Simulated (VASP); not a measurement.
A run of VASP 6.6.1 is set up as follows.

File INCAR:

```
PREC = Accurate ; ENCUT = 500
EDIFF = 1E-6 ; ISMEAR = 0
SIGMA = 0.15 ; LREAL = False
LASPH = True ; NELM = 120
ALGO = Normal ; ISIF = 2
LWAVE = False ; LCHARG = False
GGA = PE ; NBANDS = 38
GGA_COMPAT = False
```

Contents of KPOINTS:

```
Automatic mesh
0
Gamma
  12 12 6
```

The input POSCAR:

```
TaSi2
1.0
    4.8057072896      0.0000000000      0.0000000000
   -2.4028536448      4.1618645960      0.0000000000
    0.0000000000      0.0000000000      6.5973471102
Ta Si
3 6
Direct
    0.4759723082     -0.0480553837      0.5000000000
    0.4759723082      0.5240276918      0.8333333333
    0.0480553837      0.5240276918      0.1666666667
    0.1414266519      0.2828533039      0.5000000000
    0.8235845599      0.1764154401      0.8333333333
    0.7171466961      0.8585733481      0.1666666667
    0.8235845599      0.6471691199      0.5000000000
    0.1414266519      0.8585733481      0.8333333333
    0.3528308801      0.1764154401      0.1666666667
```

Potentials or basis: VASP PAW PBE potentials, release 64 (Ta_pv, Si).

The run is started by

```console
$ cat potpaw_PBE.64/Ta_pv/POTCAR potpaw_PBE.64/Si/POTCAR > POTCAR
$ mpirun -np 1 vasp_std > vasp.out
```

**Question.** What does it give for the pressure?

**Answer.** 0.9 GPa.

**Question.** Predict the band gap on the k mesh.

**Answer.** Zero (an odd number of electrons rules out a gap without spin polarisation).

**Question.** Predict the largest force.

**Answer.** 1.576 eV/Å.

Forces in eV/Å, atoms in the order of the input:
```
Ta   0.000  1.576  0.000
Ta   1.365 -0.788  0.000
Ta  -1.365 -0.788  0.000
Si   0.000  0.282  0.000
Si   0.055 -0.032  0.000
Si  -0.244 -0.141  0.000
Si   0.000  0.063  0.000
Si   0.244 -0.141  0.000
Si  -0.055 -0.032  0.000
```

Caveat: the cell differs from its parent crystal (atoms displaced along a vibrational mode); spin-orbit coupling is left out, which moves the levels of the heavy elements; an odd number of electrons without spin polarisation forces a metal; a magnetic or distorted state may lie lower.

Cost: the PBE single point behind this (9 atoms in its input) took 12 min (wall time) on one MPI rank of virtual AMD Turin. The host was shared with other jobs, which can slow a run.
